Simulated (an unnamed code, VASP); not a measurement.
**Na4CaGaP3O12: VASP beside the unnamed code**

```
Na Ca Ga P O
1.0
     4.61111    2.66222    7.30691
    -4.61111    2.66222    7.30691
     0.00000   -5.32445    7.30691
Na Ca Ga P O
8 2 2 6 24
Direct
  0.88577 0.61583 0.24401
  0.61583 0.24401 0.88577
  0.24401 0.88577 0.61583
  0.38577 0.74401 0.11583
  0.74401 0.11583 0.38577
  0.11583 0.38577 0.74401
  0.50137 0.50137 0.50137
  0.00137 0.00137 0.00137
  0.34898 0.34898 0.34898
  0.84898 0.84898 0.84898
  0.64972 0.64972 0.64972
  0.14972 0.14972 0.14972
  0.54316 0.94289 0.26537
  0.94289 0.26537 0.54316
  0.26537 0.54316 0.94289
  0.04316 0.76537 0.44289
  0.76537 0.44289 0.04316
  0.44289 0.04316 0.76537
  0.53039 0.09960 0.29739
  0.09960 0.29739 0.53039
  0.29739 0.53039 0.09960
  0.03039 0.79739 0.59960
  0.79739 0.59960 0.03039
  0.59960 0.03039 0.79739
  0.48029 0.87125 0.72974
  0.87125 0.72974 0.48029
  0.72974 0.48029 0.87125
  0.98029 0.22974 0.37125
  0.22974 0.37125 0.98029
  0.37125 0.98029 0.22974
  0.40741 0.21670 0.61027
  0.21670 0.61027 0.40741
  0.61027 0.40741 0.21670
  0.90741 0.11027 0.71670
  0.11027 0.71670 0.90741
  0.71670 0.90741 0.11027
  0.55319 0.77063 0.43604
  0.77063 0.43604 0.55319
  0.43604 0.55319 0.77063
  0.05319 0.93604 0.27063
  0.93604 0.27063 0.05319
  0.27063 0.05319 0.93604
```

Alike in both runs: task electric field gradients; functional PBE; k mesh 3 × 3 × 3; occupations fermi-dirac, width 0.02 eV; no spin polarisation.

|  | VASP | unnamed code |
| --- | --- | --- |
| version | VASP 6.6.1 | unnamed code |
| potentials or method | VASP PAW PBE potentials, release 64 (Na_sv, Ca_sv, Ga_d, P, O) | plane-wave PAW, scalar-relativistic |
| plane-wave cutoff (eV) | 970 | 420 |
| valence electrons in the cell | 292 | 292 |

|  | VASP | unnamed code | unnamed code less VASP |
| --- | --- | --- | --- |
| gap on the k mesh at the Fermi level (eV) | 2.90 | 2.92 | +0.019 |
| rms of the force components (eV/Å) | 0.083 | 0.086 | +0.0030 |
| size of Vzz on the site where it differs most (V/Å²) | 23.8 | 21.4 | -2.37 |

Atom by atom the forces differ by 0.052 eV/Å (rms over components). One of these differences is far larger than is usual between the two programs; its cause wasn't traced.

How long it took:

|  | VASP | unnamed code |
| --- | --- | --- |
| wall time | not given | 39 s |
| run on | 1 core | 1 thread |
| processor | Intel Xeon Platinum 8488C (Sapphire Rapids) | AMD EPYC 9R45 (Zen 5) |
| launch command | `mpirun -np 1 vasp_std > vasp.out` | `dft run input.yaml --threads 1 --pin off --max-ram 2560MiB --backend cpu --events-out ev --progress --plain --runs-dir out` |

Each run was timed once on a shared host, so it is rough. A run may also have computed things that aren't shown. The unnamed code was a development build.
